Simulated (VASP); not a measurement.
Here is a VASP 6.6.1 calculation.

File INCAR:

```
SYSTEM = Nb16H
ALGO = Normal
EDIFF = 1E-7
ENCUT = 520
GGA = PE
ISIF = 2
ISMEAR = 1
LASPH = .True.
LCHARG = .True.
LELF = .True.
LREAL = Auto
LVHAR = .True.
LWAVE = .False.
NBANDS = 118
NELM = 60
PREC = Accurate
SIGMA = 0.1
```

Contents of KPOINTS:

```
k-points
0
Gamma
  3 3 3
  0 0 0
```

Contents of POSCAR:

```
Nb16H
1.0
    6.6171497900      0.0000000000      0.0000000000
    0.0000000000      6.6171497900      0.0000000000
    0.0000000000      0.0000000000      6.6171497900
Nb H
16 1
Direct
   -0.0001168177     -0.0021303734     -0.0000176813
    0.2500594746      0.2445392732      0.2439842003
   -0.0009547917      0.0000158679      0.4999985046
    0.2500998243      0.2446642514      0.7559741216
    0.0000129965      0.4986733117      0.0000755612
    0.2501315600      0.7504318563      0.2488137721
   -0.0058689921      0.5059287014      0.4999965401
    0.2500683909      0.7504510488      0.7511613244
    0.5003129905     -0.0021633181     -0.0000074050
    0.7500130959      0.2518983328      0.2499749972
    0.5011920699      0.0001326855      0.5000603137
    0.7501475949      0.2518764200      0.7500406002
    0.5002282108      0.4986152807     -0.0000457901
    0.7501005958      0.7527323936      0.2498131450
    0.5060403809      0.5060267798      0.4999714537
    0.7501200906      0.7526373375      0.7501944429
    0.2500949884      0.3753230740      0.4999649555
```

Potentials or basis: VASP PAW PBE potentials, release 64 (Nb_sv, H).

Launch:

```console
$ cat potpaw_PBE.64/Nb_sv/POTCAR potpaw_PBE.64/H/POTCAR > POTCAR
$ mpirun -np 1 vasp_std > vasp.out
```

Q: Predict the band gap on the k mesh.

A: Zero (an odd number of electrons rules out a gap without spin polarisation).

Q: Predict the pressure.

A: 0.7 GPa.

Q: Predict the largest force.

A: 0.015 eV/Å.

Forces on the atoms (eV/Å):
```
Nb   0.011 -0.006  0.002
Nb   0.002  0.006  0.007
Nb   0.005  0.014  0.001
Nb   0.000 -0.003 -0.004
Nb   0.003 -0.009 -0.006
Nb  -0.002 -0.006  0.013
Nb   0.000  0.001  0.000
Nb   0.004 -0.008 -0.012
Nb  -0.011 -0.002 -0.001
Nb   0.006  0.005  0.001
Nb  -0.009  0.006 -0.005
Nb  -0.003  0.008 -0.001
Nb  -0.008 -0.003  0.003
Nb  -0.001  0.000  0.010
Nb   0.000 -0.006  0.001
Nb   0.000  0.007 -0.009
H    0.001 -0.002 -0.001
```

Run time: the PBE single point behind this (17 atoms in its input) took 35 min of wall time on one MPI rank of Intel Xeon Platinum 8259CL (Skylake/Cascade Lake). The host was shared with other jobs, which can slow a run.
